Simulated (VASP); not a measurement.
Input of a VASP 6.6.1 run:

Contents of POSCAR:

```
PbSe
1.0
    0.1685060226      3.1336601533      3.1336601533
    3.1336601533      0.1685060226      3.1336601533
    3.1336601533      3.1336601533      0.1685060226
Pb Se
1 1
Direct
    0.0000000000      0.0000000000      0.0000000000
    0.5000000000      0.5000000000      0.5000000000
```

Contents of INCAR.step1:

```
  PREC = Accurate
  ENCUT = 520
  ISMEAR = -1
  SIGMA = 0.02
  LREAL = F
  LASPH = T
  NELM = 100
  NBANDS = 17
  GGA = PE
  ALGO = Normal
  EDIFF = 1E-4
  LWAVE = T
  LCHARG = F
```

The input INCAR.step2:

```
  PREC = Accurate
  ENCUT = 520
  EDIFF = 1E-7
  ISMEAR = -1
  SIGMA = 0.02
  LREAL = F
  LASPH = T
  NELM = 100
  ALGO = Normal
  ISIF = 2
  LWAVE = F
  LCHARG = F
  METAGGA = R2SCAN
  LMIXTAU = T
  NBANDS = 17
  ISTART = 1
```

KPOINTS

```
regular mesh
0
Gamma
  8 8 8
```

Potentials or basis: VASP PAW PBE potentials, release 64 (Pb_d, Se).

Run with:

```console
$ cat potpaw_PBE.64/Pb_d/POTCAR potpaw_PBE.64/Se/POTCAR > POTCAR
$ cp INCAR.step1 INCAR
$ mpirun -np 1 vasp_std > vasp.out
$ cp INCAR.step2 INCAR
$ mpirun -np 1 vasp_std > vasp.out
```

Q: What does it give for the band gap on the k mesh?

A: Zero (bands 10 and 11 overlap by 0.09 eV).

Q: Predict the pressure.

A: 2.1 GPa.

Stress tensor (GPa, compression positive):
```
 2.13 -1.06 -1.06
-1.06  2.13 -1.06
-1.06 -1.06  2.13
```

Caveat: the cell differs from its parent crystal (epitaxial 111 strain -4.0%); semilocal functionals underestimate gaps, and a narrow one can read as zero; the PAW data sets were made with another functional, which shifts forces and pressure a little; spin-orbit coupling is left out, which moves the levels of the heavy elements.

Run time: the r2SCAN single point behind this (2 atoms in its input) took 3.1 min (wall time) on one MPI rank of Intel Xeon Platinum 8488C (Sapphire Rapids). The host was shared with other jobs.
